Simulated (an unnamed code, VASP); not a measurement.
## SnBi2O in VASP and in the unnamed code

```
CELL_PARAMETERS angstrom
2.11472 -2.71087 0.00000
2.11472 2.71087 0.00000
0.00000 0.00000 8.03117
ATOMIC_POSITIONS crystal
Sn 0.00000 0.00000 0.00000
Bi 0.50000 0.50000 0.69789
Bi 0.50000 0.50000 0.30211
O 0.00000 0.00000 0.50000
```

Alike in both runs: functional PBE; k mesh 4 × 4 × 4; occupations gaussian, width 0.1 eV; no spin polarisation.

The unnamed code relaxed the structure, and its values are those at the end. VASP's run is a single point on that final structure, the one shown.

|  | VASP | unnamed code |
| --- | --- | --- |
| version | VASP 6.6.1 | unnamed code |
| potentials or method | VASP PAW PBE potentials, release 64 (Sn_d, Bi_d, O) | scalar-relativistic, plane waves, PAW |
| plane-wave cutoff (eV) | 520 | 420 |
| valence electrons in the cell | 50 | 50 |

```tsv
	VASP	unnamed code	unnamed code less VASP
gap on the k mesh at the Fermi level (eV)	none	none	-
pressure (GPa)	0.1	0.1	+0.06
rms of the force components (eV/Å)	0.003	0.005	+0.0024
```

A gap of «none» marks a metal or a gap that the smearing closes. With one functional, cell and mesh, what is left measures potentials, basis and numerics.

The k mesh is coarse, so the values compare programs but aren't converged. Spin-orbit coupling is off throughout.

Run times:

- unnamed code: 41 s of wall time on 1 thread of an Intel Xeon 6975P-C (Granite Rapids), started by `dft run input.yaml --threads 1 --pin off --max-ram 2560MiB --backend cpu --events-out ev --progress --plain --runs-dir out`.

Each run was timed once on a host shared with other jobs, which can slow it. The unnamed code's time covers its whole relaxation, of 20 steps. The unnamed code was a development build.
